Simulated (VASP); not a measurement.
# W3O: single point with PBE

Crystal: W3O.

```xyz
8
Lattice="4.8845 0.0000 0.0000 0.0000 4.8845 0.0000 0.0000 0.0000 4.8845" Properties=species:S:1:pos:R:3 pbc="T T T"
W     2.4423    3.7384    0.0000
W     0.0000    2.5173    3.6634
W     1.2211    0.0750    2.4423
W     2.4423    1.2961    0.0000
W     0.0000    2.5173    1.2211
W     3.6634    0.0750    2.4423
O     2.4423    2.4423    2.4423
O     0.0000    0.0000    0.0000
```

This cell differs from its parent crystal: all W atoms moved +0.075 Å, as atom 1 along Cartesian [0 1 0].

```yaml
Program: VASP 6.6.1
Task: single point
Functional: PBE
Potentials_or_basis: VASP PAW PBE potentials, release 64 (W_sv, O)
Cutoff: 520 eV
k_mesh: 8 × 8 × 8
Occupations: gaussian, width 0.15 eV
Spin: no spin polarisation
Dipole_correction: no
Further_INCAR_settings: ALGO = Normal; EDIFF = 1e-07; NBANDS = 58
```

```json
{"Pressure": "0.8 GPa", "Largest force": "0.310 eV/Å", "Band gap on the k mesh": "zero (bands 48 and 49 overlap by 0.86 eV)"}
```

Forces in eV/Å, atoms in the order of the input:
```
W    0.000  0.088  0.000
W    0.000  0.111 -0.013
W   -0.013  0.111  0.000
W    0.000  0.088  0.000
W    0.000  0.111  0.013
W    0.013  0.111  0.000
O    0.000 -0.310  0.000
O    0.000 -0.310  0.000
```

Levels at points of the mesh, in eV from the Fermi level:
| k point | band 45 | band 46 | band 47 | band 48 | band 49 | band 50 | band 51 | band 52 |
| --- | --- | --- | --- | --- | --- | --- | --- | --- |
| (0.00, 0.00, 0.00) | -1.37 | -0.72 | 0.12 | 0.12 | 0.12 | 1.31 | 1.32 | 1.32 |
| (0.50, 0.00, 0.00) | -0.93 | -0.92 | 0.32 | 0.42 | 0.43 | 0.53 | 1.04 | 1.05 |
| (0.00, 0.50, 0.00) | -0.92 | -0.92 | 0.40 | 0.40 | 0.41 | 0.41 | 1.05 | 1.05 |
| (0.50, 0.50, 0.00) | -0.87 | -0.41 | -0.40 | -0.29 | -0.15 | -0.14 | -0.11 | 0.09 |
| (0.50, 0.00, 0.50) | -0.87 | -0.42 | -0.42 | -0.27 | -0.16 | -0.16 | -0.12 | 0.10 |
| (0.50, 0.50, 0.50) | -0.96 | -0.96 | -0.93 | -0.93 | -0.26 | -0.26 | 0.58 | 0.58 |

Wall time 3.5 min on 1 thread of AMD EPYC 9R45 96-Core Processor (Zen 5), on a shared host, peak memory 0.42 GiB.

Caveat: the cell differs from its parent crystal (all W atoms moved +0.075 Å, as atom 1 along Cartesian [0 1 0]); spin-orbit coupling is left out, which moves the levels of the heavy elements.
